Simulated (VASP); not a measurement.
The system is ZrS.

```
CELL_PARAMETERS angstrom
0.00000 2.48767 2.48767
2.48767 0.00000 2.48767
2.48767 2.48767 0.00000
ATOMIC_POSITIONS crystal
Zr 0.00000 0.00000 0.00000
S 0.50000 0.50000 0.50000
```

Base run:

```yaml
Program: VASP 6.6.1
Functional: LDA
Potentials_or_basis: VASP PAW LDA potentials, release 64 (Zr_sv, S)
Cutoff: 520 eV
k_mesh: 16 × 16 × 16
Occupations: gaussian, width 0.15 eV
Spin: collinear spin
Starting_moments: "[0.3, 0.0] μB"
Fixed_moment: 0.3 μB
```

Its results: pressure 18.6 GPa; site moments Zr +0.17; S +0.02 μB.

Q: The run is repeated on the same cell with these changes: fixed moment from 0.3 μB to 0.8 μB; moments at the start from [0.3, 0.0] to [0.8, 0.0]. What comes out?

A: Pressure 20.3 GPa; site moments Zr +0.45; S +0.05 μB.

Caveats: the cell stands under pressure; the total moment is fixed, so each spin has its own Fermi level and the state may be an excited one.

Cost: of two timed runs behind this (LDA single point; inputs of 2 atoms), the shorter took 3 min of wall time and the longer 3.4 min, on one MPI rank of Intel Xeon 6975P-C (Granite Rapids). Launch command: `mpirun -np 1 vasp_std > vasp.out`. The hosts were shared with other jobs, which can slow a run.
